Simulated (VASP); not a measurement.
# NiPtF6 (P1) in VASP: single point with r2SCAN+U

Aim: the single point of NiPtF6 with r2SCAN+U.

Everything below comes from runs of VASP 6.6.1. Logs are shortened: lines on timing, memory, paths and dates and some standing lists are left out, and cuts for length are marked.

## 1. The cell of the first run

The typed cell holds 8 atoms: a = 4.846 Å, b = 5.018 Å, c = 5.024 Å, α = 63.61°, β = 117.52°, γ = 122.55°.

## 2. Single point, r2SCAN+U

File POSCAR:

```
NiPtF6
1.0
    4.8427060000     -0.1574400000      0.1047340000
   -2.5577000000      4.3139350000     -0.1732360000
   -2.3699280000      1.3613650000      4.2151470000
Ni Pt F
1 1 6
Direct
    0.4794860000      0.4846170000      0.5093170000
    0.2159350000      0.0831320000      0.8218460000
    0.8822790000      0.3685960000      0.7944260000
    0.6291740000      0.7701780000      0.7649790000
    0.7933580000      0.8856650000      0.2676230000
    0.1132330000      0.6397840000      0.2424040000
    0.3672430000      0.2154230000      0.2773900000
    0.0296910000      0.0317660000      0.0161790000
```

File INCAR.step1:

```
SYSTEM = NiPtF6
PREC = Accurate
ENCUT = 520
ISMEAR = -1
SIGMA = 0.1095
LREAL = .False.
LASPH = .True.
NELM = 150
LMAXMIX = 4
LDAU = .True.
LDAUTYPE = 2
LDAUL = 2 -1 -1
LDAUU = 2.74 0 0
LDAUJ = 0 0 0
NBANDS = 41
GGA = PE
ALGO = Normal
EDIFF = 1E-4
LWAVE = .True.
LCHARG = .False.
```

File INCAR.step2:

```
SYSTEM = NiPtF6
PREC = Accurate
ENCUT = 520
EDIFF = 1E-7
ISMEAR = -1
SIGMA = 0.1095
LREAL = .False.
LASPH = .True.
NELM = 150
ALGO = Normal
ISIF = 2
LWAVE = .False.
LCHARG = .True.
LMAXMIX = 4
LDAU = .True.
LDAUTYPE = 2
LDAUL = 2 -1 -1
LDAUU = 2.74 0 0
LDAUJ = 0 0 0
LDAUPRINT = 1
METAGGA = R2SCAN
LMIXTAU = .True.
LELF = .True.
LVHAR = .True.
NBANDS = 41
ISTART = 1
```

File KPOINTS:

```
Automatic mesh
0
Gamma
  5 5 4
  0.5 0.5 0.5
```

Potentials or basis: VASP PAW PBE potentials, release 64 (Ni, Pt, F).

On the command line:

```
$ cat potpaw_PBE.64/Ni/POTCAR potpaw_PBE.64/Pt/POTCAR potpaw_PBE.64/F/POTCAR > POTCAR
$ cp INCAR.step1 INCAR
$ mpirun -np 1 vasp_std > vasp.out
$ cp INCAR.step2 INCAR
$ mpirun -np 1 vasp_std > vasp.out
```

OUTCAR:

```text
SYSTEM = NiPtF6
   PREC = Accurate
   ENCUT = 520
   EDIFF = 1E-7
   ISMEAR = -1
   LREAL = .False.
   LASPH = .True.
   NELM = 150
   ISIF = 2
   METAGGA = R2SCAN
   ISTART = 1

 ion  position               nearest neighbor table
   1  0.479  0.485  0.509-   7 1.87   4 1.97   6 1.98   5 2.02   3 2.02   2 2.10
   2  0.216  0.083  0.822-   8 1.47   1 2.10   6 2.29   4 2.34   7 2.34   3 2.61
   3  0.882  0.369  0.794-   8 1.87   1 2.02   2 2.61
   4  0.629  0.770  0.765-   8 1.88   1 1.97   2 2.34
   5  0.793  0.886  0.268-   8 1.75   1 2.02
   6  0.113  0.640  0.242-   1 1.98   2 2.29
   7  0.367  0.215  0.277-   8 1.65   1 1.87   2 2.34
   8  0.030  0.032  0.016-   2 1.47   7 1.65   5 1.75   3 1.87   4 1.88

  LATTYP: Found a triclinic cell.
 ALAT       =     4.8463963898
 B/A-ratio  =     1.0365800266
 C/A-ratio  =     0.9788033465
 COS(alpha) =     0.0019109364
 COS(beta)  =     0.4525521886
 COS(gamma) =     0.4620631619

  Lattice vectors:

 A1 = (   4.8427060000,  -0.1574400000,   0.1047340000)
 A2 = (   2.3699280000,  -1.3613650000,  -4.2151470000)
 A3 = (   2.2850060000,   4.1564950000,  -0.0685020000)

Analysis of symmetry for initial positions (statically):
=====================================================================
 Subroutine PRICEL returns:
 Original cell was already a primitive cell.

 Routine SETGRP: Setting up the symmetry group for a
 triclinic supercell.

 Subroutine GETGRP returns: Found  1 space group operations
 (whereof  1 operations were pure point group operations)
 out of a pool of  2 trial point group operations.

The static configuration has the point symmetry C_1 .

Analysis of symmetry for dynamics (positions and initial velocities):
=====================================================================
 Subroutine PRICEL returns:
 Original cell was already a primitive cell.

 Routine SETGRP: Setting up the symmetry group for a
 triclinic supercell.

[... 174 lines left out ...]
  0.0299  0.0393 -0.0286  0.6748 -0.1629
 -0.0440  0.0794 -0.0287 -0.1629  0.8323

 occupancies and eigenvectors

  o =  0.5357  v = -0.1792  0.3823 -0.1149 -0.7217 -0.5364  0.0000  0.0000  0.0000  0.0000  0.0000      0.0000  0.0000  0.0000  0.0000  0.0000  0.0000  0.0000  0.0000  0.0000  0.0000
  o =  0.5357  v =  0.0000  0.0000  0.0000  0.0000  0.0000 -0.1792  0.3823 -0.1149 -0.7217 -0.5364      0.0000  0.0000  0.0000  0.0000  0.0000  0.0000  0.0000  0.0000  0.0000  0.0000
  o =  0.6880  v =  0.6110 -0.6241  0.0492 -0.4844 -0.0078  0.0000  0.0000  0.0000  0.0000  0.0000      0.0000  0.0000  0.0000  0.0000  0.0000  0.0000  0.0000  0.0000  0.0000  0.0000
  o =  0.6880  v =  0.0000  0.0000  0.0000  0.0000  0.0000  0.6110 -0.6241  0.0492 -0.4844 -0.0078      0.0000  0.0000  0.0000  0.0000  0.0000  0.0000  0.0000  0.0000  0.0000  0.0000
  o =  0.9491  v =  0.0000  0.0000  0.0000  0.0000  0.0000  0.1165  0.4224  0.0366 -0.4063  0.8010      0.0000  0.0000  0.0000  0.0000  0.0000  0.0000  0.0000  0.0000  0.0000  0.0000
  o =  0.9491  v =  0.1165  0.4224  0.0366 -0.4063  0.8010  0.0000  0.0000  0.0000  0.0000  0.0000      0.0000  0.0000  0.0000  0.0000  0.0000  0.0000  0.0000  0.0000  0.0000  0.0000
  o =  0.9755  v = -0.6084 -0.3604  0.6532 -0.2387  0.1276  0.0000  0.0000  0.0000  0.0000  0.0000      0.0000  0.0000  0.0000  0.0000  0.0000  0.0000  0.0000  0.0000  0.0000  0.0000
  o =  0.9755  v =  0.0000  0.0000  0.0000  0.0000  0.0000 -0.6084 -0.3604  0.6532 -0.2387  0.1276      0.0000  0.0000  0.0000  0.0000  0.0000  0.0000  0.0000  0.0000  0.0000  0.0000
  o =  0.9810  v =  0.0000  0.0000  0.0000  0.0000  0.0000 -0.4592 -0.3949 -0.7459 -0.1498  0.2332      0.0000  0.0000  0.0000  0.0000  0.0000  0.0000  0.0000  0.0000  0.0000  0.0000
  o =  0.9810  v = -0.4592 -0.3949 -0.7459 -0.1498  0.2332  0.0000  0.0000  0.0000  0.0000  0.0000      0.0000  0.0000  0.0000  0.0000  0.0000  0.0000  0.0000  0.0000  0.0000  0.0000

 number of electron      61.9999991 magnetization

 Free energy of the ion-electron system (eV)
  ---------------------------------------------------
  ext. energy  EPLUGINS =         0.00000000
  ---------------------------------------------------
  free energy    TOTEN  =       -77.36911732 eV

  energy without entropy =      -77.19876181  energy(sigma->0) =      -77.28393956

 E-fermi :   1.8412     XC(G=0): -11.3464

 val. band max:        1.8278338285   @ k =   0.3000   0.5000   0.1250
 cond. band min:       1.8444532802   @ k =  -0.1000   0.3000   0.1250
 fundamental gap:      0.0166194517
 Fermi energy:         1.8412484936

 k-point     1 :       0.1000    0.1000    0.1250
  band No.  band energies     occupation
      1     -28.1498      2.00000
      2     -22.1953      2.00000
      3     -21.3648      2.00000
      4     -21.1295      2.00000
      5     -20.9143      2.00000
      6     -20.6352      2.00000
[... 1045 lines left out ...]
     40      15.9428      0.00000
     41      17.0089      0.00000

 [... further k-points ...]

------------------------ aborting loop because EDIFF is reached ----------------------------------------

  FORCE on cell =-STRESS in cart. coord.  units (eV):
  Direction    XX          YY          ZZ          XY          YZ          ZX
  --------------------------------------------------------------------------------------
  -------------------------------------------------------------------------------------
  Total       32.9962312     14.6250557     25.0443147      2.7497918      0.8302103    -20.4621239
  in kB      599.7575491    265.8330131    455.2191643     49.9817204     15.0903560   -371.9307577
  external PRESSURE =     440.2699088 kB  Pullay stress =       0.0000000 kB

 VOLUME and BASIS-vectors are now :
 -----------------------------------------------------------------------------
  energy-cutoff  :      520.00
  volume of cell :       88.15
      direct lattice vectors                 reciprocal lattice vectors
     4.842706000 -0.157440000  0.104734000     0.208969803  0.126968056  0.076484526
    -2.557700000  4.313935000 -0.173236000     0.009146419  0.234396252 -0.070560409
    -2.369928000  1.361365000  4.215147000    -0.004816381  0.006478540  0.232439312

 POSITION                                       TOTAL-FORCE (eV/Angst)
 -----------------------------------------------------------------------------------
     -0.12454      2.70848      2.11311         3.078796      5.172415     -3.115296
     -1.11463      1.44346      3.47242        22.245732     -5.853330    -12.666653
      1.44713      2.53270      3.37717        -3.907418      2.063542     -3.351241
     -0.73592      4.26486      3.15697        -0.741261     -3.857705     -2.552893
      0.94249      4.06013      1.05773        -4.515858     -1.218080      3.530692
     -1.66250      3.07216      0.92279         3.146915     -2.525704      2.482383
      0.57007      1.24913      1.17038         1.242954      6.387896      5.995088
      0.02419      0.15439      0.06580       -20.549859     -0.169035      9.677922
 -----------------------------------------------------------------------------------
    total drift:                               -0.000732     -0.000592      0.000451

  FREE ENERGIE OF THE ION-ELECTRON SYSTEM (eV)
  ---------------------------------------------------
  free  energy   TOTEN  =       -77.3691173151 eV

  energy  without entropy=      -77.1987618073  energy(sigma->0) =      -77.28393956
```

Run time: 6.1 min. Hardware: 1 thread of Intel Xeon 6975P-C (Granite Rapids), shared host; peak memory 0.36 GiB.

Results:

```
Free energy            : -77.3691 eV
Pressure               : 44.0 GPa
Largest force          : 26.260 eV/Å
Band gap on the k mesh : zero (bands 31 and 32 overlap by 0.08 eV)
```

Forces in eV/Å, atoms in the order of the input:
```
Ni    3.079   5.172  -3.115
Pt   22.246  -5.853 -12.667
F    -3.907   2.064  -3.351
F    -0.741  -3.858  -2.553
F    -4.516  -1.218   3.531
F     3.147  -2.526   2.482
F     1.243   6.388   5.995
F   -20.550  -0.169   9.678
```

Eigenvalues of the final occupation matrices:
```tsv
site	spin	trace	eigenvalues
site 1 d	1	4.13	0.54 0.69 0.95 0.98 0.98
site 1 d	2	4.13	0.54 0.69 0.95 0.98 0.98
```

Caveat: the k points lie up to 0.37 Å⁻¹ apart; the PAW data sets were made with another functional, which shifts forces and pressure a little; spin-orbit coupling is left out, which moves the levels of the heavy elements; the run has no spin polarisation; U without spin polarisation on a metal has little footing.
